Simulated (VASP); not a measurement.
# Rh (P-3m1) in VASP: single point with r2SCAN

Aim: the single point of Rh with r2SCAN.

Everything below comes from runs of VASP 6.6.1. Logs are shortened: lines on timing, memory, paths and dates and some standing lists are left out, and cuts for length are marked.

### 1 The cell of the first run

The structure is trigonal, space group P-3m1 (No. 164). Conventional cell: a = 2.704 Å, b = 2.704 Å, c = 4.349 Å, α = 90.00°, β = 90.00°, γ = 120.00°. Rh (site symmetry 3m) has 12 Rh at 2.60 to 2.75 Å within 3.4 Å.

### 2 Single point, r2SCAN (atoms displaced along a vibrational mode)

Contents of POSCAR:

```
Rh
1.0
    2.7036431850      0.0000000000      0.0000000000
   -1.3518215925      2.3414236809      0.0000000000
    0.0000000000      0.0000000000      4.3486172186
Rh
2
Direct
    0.6666666667      0.3333333333      0.7396518829
    0.3333333333      0.6666666667      0.2603481171
```

Contents of INCAR.step1:

```
SYSTEM = Rh
ALGO = Normal
EDIFF = 1E-4
ENCUT = 520
GGA = PE
ISMEAR = 0
LASPH = .True.
LCHARG = .False.
LREAL = .False.
LWAVE = .True.
NBANDS = 22
NELM = 80
PREC = Accurate
SIGMA = 0.15
```

Contents of INCAR.step2:

```
SYSTEM = Rh
ALGO = Normal
EDIFF = 1E-6
ENCUT = 520
ISIF = 2
ISMEAR = 0
ISTART = 1
LASPH = .True.
LCHARG = .False.
LMIXTAU = .True.
LREAL = .False.
LWAVE = .False.
METAGGA = R2SCAN
NBANDS = 22
NELM = 80
PREC = Accurate
SIGMA = 0.15
```

Contents of KPOINTS:

```
k-points
0
Gamma
  24 24 14
  0 0 0
```

Potentials or basis: VASP PAW PBE potentials, release 64 (Rh_pv).

The run is started by

```sh
$ cat potpaw_PBE.64/Rh_pv/POTCAR > POTCAR
$ cp INCAR.step1 INCAR
$ mpirun -np 1 vasp_std > vasp.out
$ cp INCAR.step2 INCAR
$ mpirun -np 1 vasp_std > vasp.out
```

OUTCAR:

```text
SYSTEM = Rh
   EDIFF = 1E-6
   ENCUT = 520
   ISIF = 2
   ISMEAR = 0
   ISTART = 1
   LASPH = .True.
   LREAL = .False.
   METAGGA = R2SCAN
   NELM = 80
   PREC = Accurate

 ion  position               nearest neighbor table
   1  0.667  0.333  0.740-   2 2.60   2 2.60   2 2.60   2 2.75   2 2.75   2 2.75
   2  0.333  0.667  0.260-   1 2.60   1 2.60   1 2.60   1 2.75   1 2.75   1 2.75

  LATTYP: Found a hexagonal cell.
 ALAT       =     2.7036431850
 C/A-ratio  =     1.6084286724

  Lattice vectors:

 A1 = (   2.7036431850,   0.0000000000,   0.0000000000)
 A2 = (  -1.3518215925,   2.3414236809,   0.0000000000)
 A3 = (   0.0000000000,   0.0000000000,   4.3486172186)

Analysis of symmetry for initial positions (statically):
=====================================================================
 Subroutine PRICEL returns:
 Original cell was already a primitive cell.

 Routine SETGRP: Setting up the symmetry group for a
 hexagonal supercell.

 Subroutine GETGRP returns: Found 12 space group operations
 (whereof 12 operations were pure point group operations)
 out of a pool of 24 trial point group operations.

The static configuration has the point symmetry D_3d.

Analysis of symmetry for dynamics (positions and initial velocities):
=====================================================================
 Subroutine PRICEL returns:
 Original cell was already a primitive cell.

 Routine SETGRP: Setting up the symmetry group for a
 hexagonal supercell.

 Subroutine GETGRP returns: Found 12 space group operations
 (whereof 12 operations were pure point group operations)
 out of a pool of 24 trial point group operations.

The dynamic configuration has the point symmetry D_3d.

 Subroutine INISYM returns: Found 12 space group operations
 (whereof 12 operations are pure point group operations),
 and found     1 'primitive' translations

----------------------------------------------------------------------------------------

                                     Primitive cell

  volume of cell :      27.5284

  direct lattice vectors                    reciprocal lattice vectors
     2.703643185  0.000000000  0.000000000     0.369871293  0.213545290  0.000000000
    -1.351821592  2.341423681  0.000000000     0.000000000  0.427090581  0.000000000
     0.000000000  0.000000000  4.348617219     0.000000000  0.000000000  0.229958157

  length of vectors
     2.703643185  2.703643185  4.348617219     0.427090581  0.427090581  0.229958157

  position of ions in fractional coordinates (direct lattice)
     0.666666667  0.333333333  0.739651883
     0.333333333  0.666666667  0.260348117
[... 76 lines left out ...]
   NELM   =     80;   NELMIN=  2; NELMDL=  0     # of ELM steps
   EDIFF  = 0.1E-05   stopping-criterion for ELM
   LREAL  =      F    real-space projection
   EDIFFG = 0.1E-04   stopping-criterion for IOM
   NSW    =      0    number of steps for IOM
   IBRION =     -1    ionic relax: 0-MD 1-quasi-New 2-CG
   NFREE  =      0    steps in history (QN), initial steepest desc. (CG)
   ISIF   =      2    stress and relaxation
   ISYM   =      2    0-nonsym 1-usesym 2-fastsym
   POTIM  = 0.5000    time-step for ionic-motion
   TEBEG  =    0.0;   TEEND  =   0.0 temperature during run
   PSTRESS=    0.0 pullay stress
   NELECT =      30.0000    total number of electrons
   NUPDOWN=      -1.0000    fix difference up-down
   EMIN   =  10.00;   EMAX   =-10.00  energy-range for DOS
   EFERMI =   0.00;   METHOD = LEGACY
   ISMEAR =     0;   SIGMA  =   0.15  broadening in eV -4-tet -1-fermi 0-gaus
   EFERMI_NEDOS =   21; number of points for ismear=-14 and -15
   IALGO  =     38    algorithm
   IMIX   =      4    mixing-type and parameters
     AMIX     =   0.40;   BMIX     =  1.00
     AMIX_MAG =   1.60;   BMIX_MAG =  1.00
  volume/ion in A,a.u.               =      13.76        92.89
  Fermi-wavevector in a.u.,A,eV,Ry     =   1.684697  3.183615 38.616096  2.838203
  Thomas-Fermi vector in A             =   2.767673
   LORBIT       =      0    0 simple, 1 ext, 2 COOP (PROOUT), +10 PAW based schemes
   METAGGA = R2SCAN    functional components
   LHFCALC =     F    Hartree Fock is set to
   AEXX    =    0.0000 exact exchange contribution
   IVDW    =     0    specifies the selected vdW correction
   LEPSILON=     F    determine dielectric tensor
   LRPA    =     F    only Hartree local field effects (RPA)
 non-spin polarized calculation
 Gauss-broadening in eV      SIGMA  =   0.15
  energy-cutoff  :      520.00
  volume of cell :       27.53
 maximum number of plane-waves:       768
   NGX =  9   NGY =  9   NGZ = 17

 number of electron      29.9999998 magnetization

 Free energy of the ion-electron system (eV)
  ---------------------------------------------------
  ext. energy  EPLUGINS =         0.00000000
  ---------------------------------------------------
  free energy    TOTEN  =       -48.15360858 eV

  energy without entropy =      -48.11789996  energy(sigma->0) =      -48.13575427

 E-fermi :  11.8336     XC(G=0): -15.1928

 val. band max:       11.8333292994   @ k =  -0.0833   0.4167   0.1429
 cond. band min:      11.8343173754   @ k =   0.2917   0.0417   0.4286
 fundamental gap:      0.0009880760
 Fermi energy:        11.8335842751

 k-point     1 :       0.0000    0.0000    0.0000
  band No.  band energies     occupation
      1     -36.8897      2.00000
      2     -36.1716      2.00000
      3     -36.1716      2.00000
      4     -36.0552      2.00000
      5     -36.0457      2.00000
      6     -36.0457      2.00000
[... 589 lines left out ...]
     21      25.3114      0.00000
     22      26.3123      0.00000

 [... further k-points ...]

------------------------ aborting loop because EDIFF is reached ----------------------------------------

  FORCE on cell =-STRESS in cart. coord.  units (eV):
  Direction    XX          YY          ZZ          XY          YZ          ZX
  --------------------------------------------------------------------------------------
  -------------------------------------------------------------------------------------
  Total        0.3657717      0.3657717      0.6514588      0.0000000     -0.0000000      0.0000000
  in kB       21.2882572     21.2882572     37.9155148      0.0000000     -0.0000000      0.0000000
  external PRESSURE =      26.8306764 kB  Pullay stress =       0.0000000 kB

 VOLUME and BASIS-vectors are now :
 -----------------------------------------------------------------------------
  energy-cutoff  :      520.00
  volume of cell :       27.53
      direct lattice vectors                 reciprocal lattice vectors
     2.703643185  0.000000000  0.000000000     0.369871293  0.213545290  0.000000000
    -1.351821592  2.341423681  0.000000000     0.000000000  0.427090581  0.000000000
     0.000000000  0.000000000  4.348617219     0.000000000  0.000000000  0.229958157

 POSITION                                       TOTAL-FORCE (eV/Angst)
 -----------------------------------------------------------------------------------
      1.35182      0.78047      3.21646        -0.000000      0.000000      1.047773
     -0.00000      1.56095      1.13215         0.000000     -0.000000     -1.047773
 -----------------------------------------------------------------------------------
    total drift:                               -0.000000      0.000000      0.000000

  FREE ENERGIE OF THE ION-ELECTRON SYSTEM (eV)
  ---------------------------------------------------
  free  energy   TOTEN  =       -48.1536085822 eV

  energy  without entropy=      -48.1178999631  energy(sigma->0) =      -48.13575427
```

It took 19 min on 1 thread of Intel Xeon Platinum 8559C (Emerald Rapids), shared host; peak memory 0.44 GiB.

Results:

* Free energy: -48.1536 eV
* Pressure: 2.7 GPa
* Largest force: 1.048 eV/Å
* Band gap on the k mesh: zero (bands 15 and 16 overlap by 2.44 eV)

Forces in eV/Å, atoms in the order of the input:
```
Rh   0.000  0.000  1.048
Rh   0.000  0.000 -1.048
```

Caveat: the cell differs from its parent crystal (atoms displaced along a vibrational mode); the PAW data sets were made with another functional, which shifts forces and pressure a little.
